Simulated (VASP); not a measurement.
# Ca (I4/mmm) in VASP: notebook

Runs on Ca. Level: r2SCAN. Tasks: single point.

Everything below comes from runs of VASP 6.6.1. Logs are shortened: lines on timing, memory, paths and dates and some standing lists are left out, and cuts for length are marked.

## 1. The cell of the first run

Symmetry: I4/mmm, No. 139, tetragonal system. Conventional cell: a = 4.368 Å, b = 4.368 Å, c = 4.592 Å, α = 90.00°, β = 90.00°, γ = 90.00°. Ca (site symmetry 4/mmm) has 14 Ca at 3.85 to 4.59 Å within 5.1 Å.

## 2. Single point, r2SCAN (strain -0.025 along x and y, +0.025 along z)

The input, POSCAR:

```
Ca
1.0
   -2.1840000000      2.1840000000      2.2960000000
    2.1840000000     -2.1840000000      2.2960000000
    2.1840000000      2.1840000000     -2.2960000000
Ca
1
Direct
    0.0000000000      0.0000000000      0.0000000000
```

The input, INCAR.step1:

```
PREC = Accurate ; ENCUT = 550
ISMEAR = 0 ; SIGMA = 0.15
LREAL = False ; LASPH = True
NELM = 120 ; NBANDS = 11
GGA = PE ; ALGO = Normal
EDIFF = 1E-5 ; LWAVE = True
LCHARG = False ; GGA_COMPAT = False
```

The input, INCAR.step2:

```
PREC = Accurate ; ENCUT = 550
EDIFF = 1E-6 ; ISMEAR = 0
SIGMA = 0.15 ; LREAL = False
LASPH = True ; NELM = 120
ALGO = Normal ; ISIF = 2
LWAVE = False ; LCHARG = False
METAGGA = R2SCAN ; LMIXTAU = True
NBANDS = 11 ; ISTART = 1
GGA_COMPAT = False
```

The input, KPOINTS:

```
Automatic mesh
0
Gamma
  16 16 16
```

Potentials or basis: VASP PAW PBE potentials, release 64 (Ca_sv).

The run is started by

```console
cat potpaw_PBE.64/Ca_sv/POTCAR > POTCAR
cp INCAR.step1 INCAR
mpirun -np 1 vasp_std > vasp.out
cp INCAR.step2 INCAR
mpirun -np 1 vasp_std > vasp.out
```

OUTCAR:

```text
PREC = Accurate
   ENCUT = 550
   EDIFF = 1E-6
   ISMEAR = 0
   LREAL = False
   LASPH = True
   NELM = 120
   ISIF = 2
   METAGGA = R2SCAN
   ISTART = 1

 ion  position               nearest neighbor table
   1  0.000  0.000  0.000-

  LATTYP: Found a body centered tetragonal cell.
 ALAT       =     4.3680000000
 C/A-ratio  =     1.0512820513

  Lattice vectors:

 A1 = (  -2.1840000000,   2.1840000000,   2.2960000000)
 A2 = (   2.1840000000,  -2.1840000000,   2.2960000000)
 A3 = (   2.1840000000,   2.1840000000,  -2.2960000000)

Analysis of symmetry for initial positions (statically):
=====================================================================
 Subroutine PRICEL returns:
 Original cell was already a primitive cell.

 Routine SETGRP: Setting up the symmetry group for a
 body centered tetragonal supercell.

 Subroutine GETGRP returns: Found 16 space group operations
 (whereof 16 operations were pure point group operations)
 out of a pool of 16 trial point group operations.

The static configuration has the point symmetry D_4h.

Analysis of symmetry for dynamics (positions and initial velocities):
=====================================================================
 Subroutine PRICEL returns:
 Original cell was already a primitive cell.

 Routine SETGRP: Setting up the symmetry group for a
 body centered tetragonal supercell.

 Subroutine GETGRP returns: Found 16 space group operations
 (whereof 16 operations were pure point group operations)
 out of a pool of 16 trial point group operations.

The dynamic configuration has the point symmetry D_4h.

 Subroutine INISYM returns: Found 16 space group operations
 (whereof 16 operations are pure point group operations),
 and found     1 'primitive' translations

----------------------------------------------------------------------------------------

                                     Primitive cell

  volume of cell :      43.8064

  direct lattice vectors                    reciprocal lattice vectors
    -2.184000000  2.184000000  2.296000000     0.000000000  0.228937729  0.217770035
     2.184000000 -2.184000000  2.296000000     0.228937729  0.000000000  0.217770035
     2.184000000  2.184000000 -2.296000000     0.228937729  0.228937729  0.000000000

  length of vectors
     3.848548817  3.848548817  3.848548817     0.315968783  0.315968783  0.323766841

  position of ions in fractional coordinates (direct lattice)
     0.000000000  0.000000000  0.000000000

  ion indices of the primitive-cell ions
   primitive index   ion index
                 1           1

----------------------------------------------------------------------------------------

 KPOINTS: Automatic mesh

Automatic generation of k-mesh.
 Grid dimensions read from file:
 generate k-points for:   16   16   16

 Generating k-lattice:

  Cartesian coordinates                     Fractional coordinates (reciprocal lattice)
     0.000000000  0.014308608  0.013610627     0.062500000  0.000000000  0.000000000
     0.014308608  0.000000000  0.013610627     0.000000000  0.062500000  0.000000000
     0.014308608  0.014308608  0.000000000     0.000000000  0.000000000  0.062500000

  Length of vectors
     0.019748049  0.019748049  0.020235428

  Shift w.r.t. Gamma in fractional coordinates (k-lattice)
     0.000000000  0.000000000  0.000000000

 Subroutine IBZKPT returns following result:
 ===========================================

 Found    349 irreducible k-points:

 Following reciprocal coordinates:
            Coordinates               Weight
  0.000000  0.000000  0.000000      1.000000
  0.062500  0.000000  0.000000      8.000000
  0.125000  0.000000  0.000000      8.000000
  0.187500 -0.000000  0.000000      8.000000
  0.250000  0.000000  0.000000      8.000000
  0.312500  0.000000  0.000000      8.000000
[... 16 lines left out ...]
 -0.125000  0.062500  0.000000     16.000000
 -0.062500  0.062500  0.000000      4.000000
 [... further k-points ...]
   k-points           NKPTS =    349   k-points in BZ     NKDIM =    349   number of bands    NBANDS=     11
   number of dos      NEDOS =    301   number of ions     NIONS =      1
   total plane-waves  NPLWV =  27000
   dimension x,y,z NGX =    30 NGY =   30 NGZ =   30
   dimension x,y,z NGXF=    60 NGYF=   60 NGZF=   60
   ions per type =               1
   NGX,Y,Z   is equivalent  to a cutoff of  12.96, 12.96, 12.96 a.u.
   NGXF,Y,Z  is equivalent  to a cutoff of  25.92, 25.92, 25.92 a.u.
 SYSTEM =  unknown system
   PREC   = accura    normal or accurate (medium, high low for compatibility)
   ISTART =      1    job   : 0-new  1-cont  2-samecut
   ICHARG =      0    charge: 1-file 2-atom 10-const
   ISPIN  =      1    spin polarized calculation?
   LNONCOLLINEAR =      F non collinear calculations
   LSORBIT =      F    spin-orbit coupling
   LASPH  =      T    aspherical Exc in radial PAW
   ENCUT  =  550.0 eV  40.42 Ry    6.36 a.u.   7.36  7.36  7.36*2*pi/ulx,y,z
   NELM   =    120;   NELMIN=  2; NELMDL=  0     # of ELM steps
   EDIFF  = 0.1E-05   stopping-criterion for ELM
   LREAL  =      F    real-space projection
[... 7 lines left out ...]
   TEBEG  =    0.0;   TEEND  =   0.0 temperature during run
   PSTRESS=    0.0 pullay stress
   NELECT =      10.0000    total number of electrons
   NUPDOWN=      -1.0000    fix difference up-down
   EMIN   =  10.00;   EMAX   =-10.00  energy-range for DOS
   EFERMI =   0.00;   METHOD = LEGACY
   ISMEAR =     0;   SIGMA  =   0.15  broadening in eV -4-tet -1-fermi 0-gaus
   EFERMI_NEDOS =   21; number of points for ismear=-14 and -15
   IALGO  =     38    algorithm
   IMIX   =      4    mixing-type and parameters
     AMIX     =   0.40;   BMIX     =  1.00
     AMIX_MAG =   1.60;   BMIX_MAG =  1.00
  volume/ion in A,a.u.               =      43.81       295.62
  Fermi-wavevector in a.u.,A,eV,Ry     =   1.000528  1.890723 13.620189  1.001056
  Thomas-Fermi vector in A             =   2.132890
   LORBIT       =      0    0 simple, 1 ext, 2 COOP (PROOUT), +10 PAW based schemes
   METAGGA = R2SCAN    functional components
   LHFCALC =     F    Hartree Fock is set to
   AEXX    =    0.0000 exact exchange contribution
   IVDW    =     0    specifies the selected vdW correction
   LEPSILON=     F    determine dielectric tensor
   LRPA    =     F    only Hartree local field effects (RPA)
 non-spin polarized calculation
 Gauss-broadening in eV      SIGMA  =   0.15
  energy-cutoff  :      550.00
  volume of cell :       43.81
 maximum number of plane-waves:      1309
 NGX is ok and might be reduce to    30

 number of electron      10.0000001 magnetization

 Free energy of the ion-electron system (eV)
  ---------------------------------------------------
  ext. energy  EPLUGINS =         0.00000000
  ---------------------------------------------------
  free energy    TOTEN  =        -7.02535071 eV

  energy without entropy =       -7.01016912  energy(sigma->0) =       -7.01775991

 E-fermi :   1.8981     XC(G=0):  -8.0970

 val. band max:        1.8972406249   @ k =  -0.1250  -0.4375   0.0625
 cond. band min:       1.9004581893   @ k =   0.4375   0.1250   0.0625
 fundamental gap:      0.0032175643
 Fermi energy:         1.8981150126

 k-point     1 :       0.0000    0.0000    0.0000
  band No.  band energies     occupation
      1     -42.0240      2.00000
      2     -22.0562      2.00000
      3     -22.0562      2.00000
      4     -22.0508      2.00000
      5      -2.3641      2.00000
      6       4.4428      0.00000
      7       4.4428      0.00000
      8       4.6643      0.00000
      9       5.4197      0.00000
     10       5.6913      0.00000
     11      12.1597      0.00000

 k-point     2 :       0.0625    0.0000    0.0000
  band No.  band energies     occupation
      1     -42.0235      2.00000
      2     -22.0598      2.00000
      3     -22.0578      2.00000
      4     -22.0522      2.00000
      5      -2.2925      2.00000
      6       4.4145      0.00000
      7       4.4415      0.00000
      8       4.6740      0.00000
      9       5.3784      0.00000
     10       5.6732      0.00000
     11      12.1441      0.00000

 k-point     3 :       0.1250    0.0000    0.0000
  band No.  band energies     occupation
      1     -42.0221      2.00000
      2     -22.0733      2.00000
      3     -22.0622      2.00000
      4     -22.0529      2.00000
      5      -2.0801      2.00000
      6       4.2931      0.00000
      7       4.3665      0.00000
      8       4.7828      0.00000
      9       5.2939      0.00000
     10       5.6453      0.00000
     11      11.8182      0.00000

 k-point     4 :       0.1875   -0.0000    0.0000
  band No.  band energies     occupation
      1     -42.0200      2.00000
      2     -22.0944      2.00000
      3     -22.0689      2.00000
      4     -22.0529      2.00000
      5      -1.7347      2.00000
      6       4.0205      0.00000
      7       4.2104      0.00000
      8       5.0188      0.00000
      9       5.2605      0.00000
     10       5.6345      0.00000
     11      10.9467      0.00000

 k-point     5 :       0.2500    0.0000    0.0000
  band No.  band energies     occupation
      1     -42.0175      2.00000
      2     -22.1192      2.00000
      3     -22.0768      2.00000
      4     -22.0528      2.00000
      5      -1.2695      2.00000
      6       3.6186      0.00000
      7       4.0275      0.00000
      8       5.2958      0.00000
      9       5.3462      0.00000
     10       5.6517      0.00000
     11       9.9112      0.00000

 k-point     6 :       0.3125    0.0000    0.0000
  band No.  band energies     occupation
      1     -42.0150      2.00000
      2     -22.1439      2.00000
      3     -22.0846      2.00000
      4     -22.0527      2.00000
      5      -0.7043      2.00000
      6       3.1453      0.00000
      7       3.8546      0.00000
      8       5.3466      0.00000
      9       5.7014      0.00000
     10       5.7323      0.00000
     11       8.9499      0.00000

 k-point     7 :       0.3750   -0.0000    0.0000
  band No.  band energies     occupation
      1     -42.0129      2.00000
      2     -22.1647      2.00000
      3     -22.0912      2.00000
      4     -22.0525      2.00000
      5      -0.0690      2.00000
      6       2.6273      0.00000
      7       3.7159      0.00000
      8       5.3695      0.00000
      9       5.7707      0.00000
     10       6.1282      0.00000
     11       8.1960      0.00000

 k-point     8 :       0.4375   -0.0000    0.0000
  band No.  band energies     occupation
      1     -42.0114      2.00000
      2     -22.1786      2.00000
      3     -22.0957      2.00000
      4     -22.0524      2.00000
      5       0.5844      2.00000
      6       2.0759      0.09379
      7       3.6269      0.00000
      8       5.3590      0.00000
      9       5.8293      0.00000
     10       6.4498      0.00000
     11       7.7322      0.00000
[... 141 lines left out ...]
 k-point    19 :      -0.3750    0.0625   -0.0000
  band No.  band energies     occupation
      1     -42.0136      2.00000
      2     -22.1553      2.00000
      3     -22.0888      2.00000
      4     -22.0548      2.00000
      5      -0.3292      2.00000
      6       2.8832      0.00000
      7       3.7466      0.00000
      8       5.3120      0.00000
      9       5.7947      0.00000
     10       5.9546      0.00000
     11       8.5101      0.00000

 k-point    20 :      -0.3125    0.0625    0.0000
  band No.  band energies     occupation
      1     -42.0159      2.00000
      2     -22.1334      2.00000
      3     -22.0809      2.00000
      4     -22.0550      2.00000
      5      -0.9336      2.00000
      6       3.3704      0.00000
      7       3.9042      0.00000
      8       5.2755      0.00000
      9       5.5517      0.00000
     10       5.7353      0.00000
     11       9.3945      0.00000

 k-point    21 :      -0.2500    0.0625    0.0000
  band No.  band energies     occupation
      1     -42.0184      2.00000
      2     -22.1094      2.00000
      3     -22.0723      2.00000
      4     -22.0550      2.00000
      5      -1.4523      2.00000
      6       3.8002      0.00000
      7       4.0910      0.00000
      8       5.1854      0.00000
      9       5.2561      0.00000
     10       5.6717      0.00000
     11      10.4260      0.00000

 k-point    22 :      -0.1875    0.0625   -0.0000
  band No.  band energies     occupation
      1     -42.0207      2.00000
      2     -22.0871      2.00000
      3     -22.0644      2.00000
      4     -22.0549      2.00000
      5      -1.8610      2.00000
      6       4.1254      0.00000
      7       4.2878      0.00000
      8       4.8916      0.00000
      9       5.2862      0.00000
     10       5.6255      0.00000
     11      11.4246      0.00000

 k-point    23 :      -0.1250    0.0625    0.0000
  band No.  band energies     occupation
      1     -42.0225      2.00000
      2     -22.0702      2.00000
      3     -22.0585      2.00000
      4     -22.0543      2.00000
      5      -2.1433      2.00000
      6       4.3065      0.00000
      7       4.4584      0.00000
      8       4.6844      0.00000
      9       5.3784      0.00000
     10       5.6053      0.00000
     11      12.1266      0.00000

 k-point    24 :      -0.0625    0.0625    0.0000
  band No.  band energies     occupation
      1     -42.0235      2.00000
      2     -22.0612      2.00000
      3     -22.0564      2.00000
      4     -22.0526      2.00000
      5      -2.2889      2.00000
      6       4.3882      0.00000
      7       4.4967      0.00000
      8       4.6300      0.00000
      9       5.4261      0.00000
     10       5.6352      0.00000
     11      12.2504      0.00000

 [... further k-points ...]
[... 5 lines left out ...]
  --------------------------------------------------------------------------------------
  -------------------------------------------------------------------------------------
  Total       -0.0529698     -0.0529698     -0.0299038      0.0000000      0.0000000      0.0000000
  in kB       -1.9373235     -1.9373235     -1.0937054      0.0000000      0.0000000      0.0000000
  external PRESSURE =      -1.6561175 kB  Pullay stress =       0.0000000 kB

 VOLUME and BASIS-vectors are now :
 -----------------------------------------------------------------------------
  energy-cutoff  :      550.00
  volume of cell :       43.81
      direct lattice vectors                 reciprocal lattice vectors
    -2.184000000  2.184000000  2.296000000     0.000000000  0.228937729  0.217770035
     2.184000000 -2.184000000  2.296000000     0.228937729  0.000000000  0.217770035
     2.184000000  2.184000000 -2.296000000     0.228937729  0.228937729  0.000000000

 POSITION                                       TOTAL-FORCE (eV/Angst)
 -----------------------------------------------------------------------------------
      0.00000      0.00000      0.00000         0.000000      0.000000     -0.000000
 -----------------------------------------------------------------------------------
    total drift:                               -0.000000     -0.000000      0.000000

  FREE ENERGIE OF THE ION-ELECTRON SYSTEM (eV)
  ---------------------------------------------------
  free  energy   TOTEN  =        -7.0253507077 eV

  energy  without entropy=       -7.0101691211  energy(sigma->0) =       -7.01775991
```

Wall time 11 min (1 thread of Oxide Virtual Turin-like, shared host); peak memory 0.28 GiB.

What came out:

* Free energy: -7.0254 eV
* Pressure: -0.2 GPa
* Band gap on the k mesh: zero (bands 5 and 6 overlap by 0.57 eV)

Stress tensor (GPa, compression positive):
```
-0.19  0.00  0.00
 0.00 -0.19  0.00
 0.00  0.00 -0.11
```

Caveat: the cell differs from its parent crystal (strain -0.025 along x and y, +0.025 along z); the PAW data sets were made with another functional, which shifts forces and pressure a little.

## 3. Single point, r2SCAN (strain -0.025 along x and y, +0.050 along z)

The input, POSCAR:

```
Ca
1.0
   -2.1840000000      2.1840000000      2.3520000000
    2.1840000000     -2.1840000000      2.3520000000
    2.1840000000      2.1840000000     -2.3520000000
Ca
1
Direct
    0.0000000000      0.0000000000      0.0000000000
```

The input, INCAR.step1:

```
SYSTEM = Ca
PREC = Accurate
ENCUT = 550
ISMEAR = 0
SIGMA = 0.15
LREAL = .FALSE.
LASPH = .TRUE.
NELM = 120
NBANDS = 11
GGA = PE
ALGO = Normal
EDIFF = 1E-5
LWAVE = .TRUE.
LCHARG = .FALSE.
GGA_COMPAT = .FALSE.
```

The input, INCAR.step2:

```
SYSTEM = Ca
PREC = Accurate
ENCUT = 550
EDIFF = 1E-6
ISMEAR = 0
SIGMA = 0.15
LREAL = .FALSE.
LASPH = .TRUE.
NELM = 120
ALGO = Normal
ISIF = 2
LWAVE = .FALSE.
LCHARG = .FALSE.
METAGGA = R2SCAN
LMIXTAU = .TRUE.
NBANDS = 11
ISTART = 1
GGA_COMPAT = .FALSE.
```

The input, KPOINTS:

```
regular mesh
0
G
  16 16 16
  0 0 0
```

Potentials or basis: VASP PAW PBE potentials, release 64 (Ca_sv).

The run is started by

```console
cat potpaw_PBE.64/Ca_sv/POTCAR > POTCAR
cp INCAR.step1 INCAR
mpirun -np 1 vasp_std > vasp.out
cp INCAR.step2 INCAR
mpirun -np 1 vasp_std > vasp.out
```

Wall time 11 min (1 thread of Oxide Virtual Turin-like, shared host); peak memory 0.28 GiB.

Results (log left out):

- Free energy: -7.0237 eV
- Pressure: -0.6 GPa
- Band gap on the k mesh: zero (bands 5 and 6 overlap by 0.60 eV)

Stress tensor (GPa, compression positive):
```
-0.62  0.00  0.00
 0.00 -0.62  0.00
 0.00  0.00 -0.49
```

Levels at points of the mesh, in eV from the Fermi level:
| k point | band 2 | band 3 | band 4 | band 5 | band 6 | band 7 | band 8 | band 9 |
| --- | --- | --- | --- | --- | --- | --- | --- | --- |
| (0.00, 0.00, 0.00) | -24.01 | -24.01 | -24.01 | -4.22 | 2.49 | 2.49 | 2.80 | 3.40 |
| (0.50, 0.00, 0.00) | -24.13 | -24.05 | -24.01 | -0.88 | -0.25 | 1.74 | 3.31 | 3.91 |
| (0.50, 0.50, 0.00) | -24.13 | -24.05 | -24.02 | -0.72 | -0.01 | 1.32 | 3.76 | 4.00 |
| (0.50, 0.50, 0.50) | -24.10 | -24.09 | -24.09 | 0.10 | 0.30 | 3.12 | 4.34 | 4.37 |

Caveat: the cell differs from its parent crystal (strain -0.025 along x and y, +0.050 along z); the PAW data sets were made with another functional, which shifts forces and pressure a little.
